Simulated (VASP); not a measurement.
# Hf (Fd-3m) in VASP: single point with PBEsol

Aim: the single point of Hf with PBEsol.

All numbers are computed with VASP 6.6.1; they aren't measurements. Logs are shortened: lines on timing, memory, paths and dates and some standing lists are left out, and cuts for length are marked.

## Step 1: The cell of the first run

Symmetry: Fd-3m, No. 227, cubic system. Conventional cell: a = 7.340 Å, b = 7.340 Å, c = 7.340 Å, α = 90.00°, β = 90.00°, γ = 90.00°. Hf (site symmetry -43m) has 4 Hf at 3.18 Å within 4.2 Å.

## Step 2: Single point, PBEsol

Input file INCAR:

```
SYSTEM = Hf
PREC = Accurate ; ENCUT = 520
EDIFF = 1E-7 ; ISMEAR = 0
SIGMA = 0.1 ; LREAL = .FALSE.
LASPH = .TRUE. ; NELM = 100
ALGO = Normal ; ISIF = 2
LWAVE = .FALSE. ; LCHARG = .FALSE.
GGA = PS ; NBANDS = 17
```

Input file KPOINTS:

```
regular mesh
0
G
  4 4 4
  0 0 0
```

Input file POSCAR:

```
Hf
1.0
    0.0000000000      3.6699006570      3.6699006570
    3.6699006570      0.0000000000      3.6699006570
    3.6699006570      3.6699006570      0.0000000000
Hf
2
Direct
    0.5000000000      0.5000000000      0.5000000000
    0.7500000000      0.7500000000      0.7500000000
```

Potentials or basis: VASP PAW PBE potentials, release 64 (Hf_pv).

Launch:

```console
> cat potpaw_PBE.64/Hf_pv/POTCAR > POTCAR
> mpirun -np 1 vasp_std > vasp.out
```

OUTCAR:

```text
SYSTEM = Hf
   PREC = Accurate
   ENCUT = 520
   EDIFF = 1E-7
   ISMEAR = 0
   LREAL = .FALSE.
   LASPH = .TRUE.
   NELM = 100
   ISIF = 2
   GGA = PS

 ion  position               nearest neighbor table
   1  0.500  0.500  0.500-   2 3.18   2 3.18   2 3.18   2 3.18
   2  0.750  0.750  0.750-   1 3.18   1 3.18   1 3.18   1 3.18

  LATTYP: Found a face centered cubic cell.
 ALAT       =     7.3398013140

  Lattice vectors:

 A1 = (   0.0000000000,   3.6699006570,   3.6699006570)
 A2 = (   3.6699006570,   0.0000000000,   3.6699006570)
 A3 = (   3.6699006570,   3.6699006570,   0.0000000000)

Analysis of symmetry for initial positions (statically):
=====================================================================
 Subroutine PRICEL returns:
 Original cell was already a primitive cell.

 Routine SETGRP: Setting up the symmetry group for a
 face centered cubic supercell.

 Subroutine GETGRP returns: Found 48 space group operations
 (whereof 24 operations were pure point group operations)
 out of a pool of 48 trial point group operations.

The static configuration has the point symmetry T_d .
 The point group associated with its full space group is O_h .

Analysis of symmetry for dynamics (positions and initial velocities):
=====================================================================
 Subroutine PRICEL returns:
 Original cell was already a primitive cell.

 Routine SETGRP: Setting up the symmetry group for a
 face centered cubic supercell.

 Subroutine GETGRP returns: Found 48 space group operations
 (whereof 24 operations were pure point group operations)
 out of a pool of 48 trial point group operations.

The dynamic configuration has the point symmetry T_d .
 The point group associated with its full space group is O_h .

 Subroutine INISYM returns: Found 48 space group operations
 (whereof 24 operations are pure point group operations),
 and found     1 'primitive' translations

----------------------------------------------------------------------------------------

                                     Primitive cell

  volume of cell :      98.8537

  direct lattice vectors                    reciprocal lattice vectors
     0.000000000  3.669900657  3.669900657    -0.136243470  0.136243470  0.136243470
     3.669900657  0.000000000  3.669900657     0.136243470 -0.136243470  0.136243470
     3.669900657  3.669900657  0.000000000     0.136243470  0.136243470 -0.136243470
[... 65 lines left out ...]
   ENCUT  =  520.0 eV  38.22 Ry    6.18 a.u.   9.65  9.65  9.65*2*pi/ulx,y,z
   NELM   =    100;   NELMIN=  2; NELMDL= -5     # of ELM steps
   EDIFF  = 0.1E-06   stopping-criterion for ELM
   LREAL  =      F    real-space projection
   EDIFFG = 0.1E-05   stopping-criterion for IOM
   NSW    =      0    number of steps for IOM
   IBRION =     -1    ionic relax: 0-MD 1-quasi-New 2-CG
   NFREE  =      0    steps in history (QN), initial steepest desc. (CG)
   ISIF   =      2    stress and relaxation
   ISYM   =      2    0-nonsym 1-usesym 2-fastsym
   POTIM  = 0.5000    time-step for ionic-motion
   TEBEG  =    0.0;   TEEND  =   0.0 temperature during run
   PSTRESS=    0.0 pullay stress
   NELECT =      20.0000    total number of electrons
   NUPDOWN=      -1.0000    fix difference up-down
   EMIN   =  10.00;   EMAX   =-10.00  energy-range for DOS
   EFERMI =   0.00;   METHOD = LEGACY
   ISMEAR =     0;   SIGMA  =   0.10  broadening in eV -4-tet -1-fermi 0-gaus
   EFERMI_NEDOS =   21; number of points for ismear=-14 and -15
   IALGO  =     38    algorithm
   IMIX   =      4    mixing-type and parameters
     AMIX     =   0.40;   BMIX     =  1.00
     AMIX_MAG =   1.60;   BMIX_MAG =  1.00
  volume/ion in A,a.u.               =      49.43       333.55
  Fermi-wavevector in a.u.,A,eV,Ry     =   0.961067  1.816154 12.567029  0.923651
  Thomas-Fermi vector in A             =   2.090407
   LORBIT       =      0    0 simple, 1 ext, 2 COOP (PROOUT), +10 PAW based schemes
   GGA     = PS    functional components
   LHFCALC =     F    Hartree Fock is set to
   AEXX    =    0.0000 exact exchange contribution
   IVDW    =     0    specifies the selected vdW correction
   LEPSILON=     F    determine dielectric tensor
   LRPA    =     F    only Hartree local field effects (RPA)
 non-spin polarized calculation
 Gauss-broadening in eV      SIGMA  =   0.10
  energy-cutoff  :      520.00
  volume of cell :       98.85
 maximum number of plane-waves:      2698
 NGX is ok and might be reduce to    40
   NGX = 19   NGY = 19   NGZ = 19

 number of electron      20.0000003 magnetization

 Free energy of the ion-electron system (eV)
  ---------------------------------------------------
  ext. energy  EPLUGINS =         0.00000000
  ---------------------------------------------------
  free energy    TOTEN  =       -14.32867493 eV

  energy without entropy =      -14.29293101  energy(sigma->0) =      -14.31080297

 E-fermi :   0.1451     XC(G=0):  -7.9043

 val. band max:        0.1278380027   @ k =   0.0000   0.0000   0.0000
 cond. band min:       0.1508793446   @ k =   0.5000   0.0000   0.0000
 fundamental gap:      0.0230413419
 Fermi energy:         0.1451210527

 k-point     1 :       0.0000    0.0000    0.0000
  band No.  band energies     occupation
      1     -31.3326      2.00000
      2     -31.3326      2.00000
      3     -31.3326      2.00000
      4     -31.1279      2.00000
      5     -31.1279      2.00000
      6     -31.1279      2.00000
[... 137 lines left out ...]
      4     -31.2317      2.00000
      5     -31.0898      2.00000
      6     -31.0898      2.00000
[... 9 lines left out ...]
     16       3.0461      0.00000
     17       3.3283      0.00000

------------------------ aborting loop because EDIFF is reached ----------------------------------------

  FORCE on cell =-STRESS in cart. coord.  units (eV):
  Direction    XX          YY          ZZ          XY          YZ          ZX
  --------------------------------------------------------------------------------------
  -------------------------------------------------------------------------------------
  Total       -5.1858680     -5.1858680     -5.1858680      0.0000000      0.0000000      0.0000000
  in kB      -84.0502720    -84.0502720    -84.0502720      0.0000000      0.0000000      0.0000000
  external PRESSURE =     -84.0502720 kB  Pullay stress =       0.0000000 kB

 VOLUME and BASIS-vectors are now :
 -----------------------------------------------------------------------------
  energy-cutoff  :      520.00
  volume of cell :       98.85
      direct lattice vectors                 reciprocal lattice vectors
     0.000000000  3.669900657  3.669900657    -0.136243470  0.136243470  0.136243470
     3.669900657  0.000000000  3.669900657     0.136243470 -0.136243470  0.136243470
     3.669900657  3.669900657  0.000000000     0.136243470  0.136243470 -0.136243470

 POSITION                                       TOTAL-FORCE (eV/Angst)
 -----------------------------------------------------------------------------------
      3.66990      3.66990      3.66990         0.000000      0.000000      0.000000
      5.50485      5.50485      5.50485        -0.000000     -0.000000     -0.000000
 -----------------------------------------------------------------------------------
    total drift:                               -0.000000     -0.000000      0.000000

  FREE ENERGIE OF THE ION-ELECTRON SYSTEM (eV)
  ---------------------------------------------------
  free  energy   TOTEN  =       -14.3286749310 eV

  energy  without entropy=      -14.2929310148  energy(sigma->0) =      -14.31080297
```

OSZICAR:

```text
N       E                     dE             d eps       ncg     rms          rms(c)
DAV:   1     0.434355973430E+02    0.43436E+02   -0.11143E+04   304   0.101E+03
DAV:   2    -0.130100960722E+02   -0.56446E+02   -0.55439E+02   353   0.206E+02
DAV:   3    -0.150837483008E+02   -0.20737E+01   -0.20392E+01   380   0.260E+01
DAV:   4    -0.151325467644E+02   -0.48798E-01   -0.48499E-01   360   0.433E+00
DAV:   5    -0.151341251557E+02   -0.15784E-02   -0.15779E-02   422   0.568E-01    0.251E+01
DAV:   6    -0.144222222299E+02    0.71190E+00   -0.16148E+00   290   0.494E+00    0.141E+01
DAV:   7    -0.143473398673E+02    0.74882E-01   -0.85599E-01   341   0.374E+00    0.268E+00
DAV:   8    -0.143322595245E+02    0.15080E-01   -0.20419E-01   281   0.163E+00    0.999E-01
DAV:   9    -0.143285831065E+02    0.36764E-02   -0.17597E-02   301   0.503E-01    0.100E-01
DAV:  10    -0.143287435178E+02   -0.16041E-03   -0.11114E-03   414   0.146E-01    0.148E-01
DAV:  11    -0.143286746084E+02    0.68909E-04   -0.29072E-04   317   0.636E-02    0.240E-02
DAV:  12    -0.143286745730E+02    0.35416E-07   -0.10643E-05   406   0.171E-02    0.732E-03
DAV:  13    -0.143286750406E+02   -0.46761E-06   -0.71985E-07   373   0.416E-03    0.323E-03
DAV:  14    -0.143286749122E+02    0.12840E-06   -0.94062E-08   180   0.150E-03    0.981E-04
DAV:  15    -0.143286749310E+02   -0.18760E-07   -0.16157E-08   180   0.852E-04
   1 F= -.14328675E+02 E0= -.14310803E+02  d E =-.357439E-01
```

stdout:

```text
POSCAR found type information on POSCAR Hf
 POSCAR found :  1 types and       2 ions
 scaLAPACK will be used
 -----------------------------------------------------------------------------
|                                                                             |
|                                                                             |
|     You enforced a specific xc type in the INCAR file but a different       |
|     I HOPE YOU KNOW WHAT YOU ARE DOING!                                     |
|                                                                             |
 -----------------------------------------------------------------------------

 LDA part: xc-table for (Slater+PW92), standard interpolation
 POSCAR, INCAR and KPOINTS ok, starting setup
 FFT: planning ... GRIDC
 FFT: planning ... GRID_SOFT
 FFT: planning ... GRID
 WAVECAR not read
 entering main loop
```

Wall time 7.8 s (1 thread of Intel Xeon 6975P-C (Granite Rapids), shared host); peak memory 0.23 GiB.

What came out:

| Property | Result |
| --- | --- |
| Free energy | -14.3287 eV |
| Pressure | -8.4 GPa |
| Band gap on the k mesh | zero (band 10 reaches 0.26 eV, above the bottom of band 11 at 0.10 eV) |

Levels at points of the mesh, in eV from the Fermi level:
```
           k point  band 6  band 7  band 8  band 9  band 10  band 11  band 12  band 13  band 14  band 15
(0.00, 0.00, 0.00)  -31.27   -4.49   -0.02   -0.02    -0.02    -0.02    -0.02     1.45     1.45     1.45
(0.50, 0.00, 0.00)  -31.25   -3.03   -0.93   -0.15     0.01     0.01     0.09     0.09     2.06     2.06
(0.50, 0.50, 0.00)  -31.23   -1.75   -1.75   -0.64    -0.64     0.20     0.20     1.62     1.62     2.40
```

Caveat: the k points lie up to 0.37 Å⁻¹ apart; the PAW data sets were made with another functional, which shifts forces and pressure a little; spin-orbit coupling is left out, which moves the levels of the heavy elements.
